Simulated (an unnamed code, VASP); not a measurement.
**One calculation of Rb2Na, two programs**

Contents of INCAR:

```
SYSTEM = Rb2Na
PREC = Accurate
ENCUT = 1130
EDIFF = 1E-7
ISMEAR = 0
SIGMA = 0.1
LREAL = .FALSE.
LASPH = .TRUE.
NELM = 120
ALGO = Normal
ISIF = 3
LWAVE = .FALSE.
LCHARG = .FALSE.
GGA = PE
IBRION = 2
NSW = 90
EDIFFG = -0.04
GGA_COMPAT = .FALSE.
NELMIN = 4
```

Contents of KPOINTS:

```
Automatic mesh
0
G
  4 4 4
  0 0 0
```

File POSCAR:

```
Rb2Na
1.0
    0.0000000000      3.6917515530      3.6917515530
    3.6917515530      0.0000000000      3.6917515530
    3.6917515530      3.6917515530      0.0000000000
Rb Na
2 1
Direct
    0.2500000000      0.2500000000      0.2500000000
    0.7500000000      0.7500000000      0.7500000000
    0.0000000000      0.0000000000      0.0000000000
```

Input for the unnamed code:

```yaml
crystal:
  lattice:
    - [0.0, 3.691751553, 3.691751553]
    - [3.691751553, 0.0, 3.691751553]
    - [3.691751553, 3.691751553, 0.0]
  atoms:
    - { symbol: Rb, position: [0.25, 0.25, 0.25] }
    - { symbol: Rb, position: [0.75, 0.75, 0.75] }
    - { symbol: Na, position: [0.0, 0.0, 0.0] }
basis:
  ecutwfc: 420
kpoints:
  mp_grid: { grid: [4, 4, 4] }
hamiltonian:
  xc: pbe
scf:
  occupations: { method: gaussian, width: 0.1 }
  lower_state_search: "off"
output:
  forces: true
  stress: true
  eigenvalues: true
relax:
  adjacent_minimum: "off"
  f_tol: 0.04
  max_steps: 70
  cell: { stress_tol: 0.4 }
```

Alike in both runs: task relaxation of cell and atoms; functional PBE; k mesh 4 × 4 × 4; occupations gaussian, width 0.1 eV; no spin polarisation.

|  | VASP | unnamed code |
| --- | --- | --- |
| version | VASP 6.6.1 | unnamed code |
| potentials or method | VASP PAW PBE potentials, release 64 (Rb_sv, Na_sv) | scalar-relativistic, plane waves, PAW |
| plane-wave cutoff (eV) | 1130 | 420 |
| valence electrons in the cell | 27 | 27 |

|  | VASP | unnamed code | unnamed code less VASP |
| --- | --- | --- | --- |
| gap on the k mesh at the Fermi level, each at its own relaxed structure (eV) | none | none | - |
| relaxed volume (Å³/atom) | 73.57 | 78.31 | +4.739 |
| relaxed length of the cell vector where the two differ most in proportion (Å) | 6.783 | 6.926 | +0.1426 |

A gap of «none» marks a metal or a gap that the smearing closes. One of these differences is far larger than is usual between the two programs; its cause wasn't traced.

The k mesh is coarse, so the values compare programs but aren't converged. Noted on VASP's run: the volume moved by over 15 %.

Run times:

|  | unnamed code | VASP |
| --- | --- | --- |
| wall time | 14 s | not given |
| run on | 1 thread | 1 core |
| processor | Arm Neoverse V2 | Intel Xeon Platinum 8375C (Ice Lake) |
| launch command | `dft run input.yaml --threads 1 --pin off --max-ram 2560MiB --backend cpu --events-out ev --progress --plain --runs-dir out` | `mpirun -np 1 vasp_std > vasp.out` |

Each run was timed once on a host shared with other jobs, which can slow it. The unnamed code's time covers its whole relaxation, of 10 steps. The unnamed code was a development build. These times show the scale of the cost.
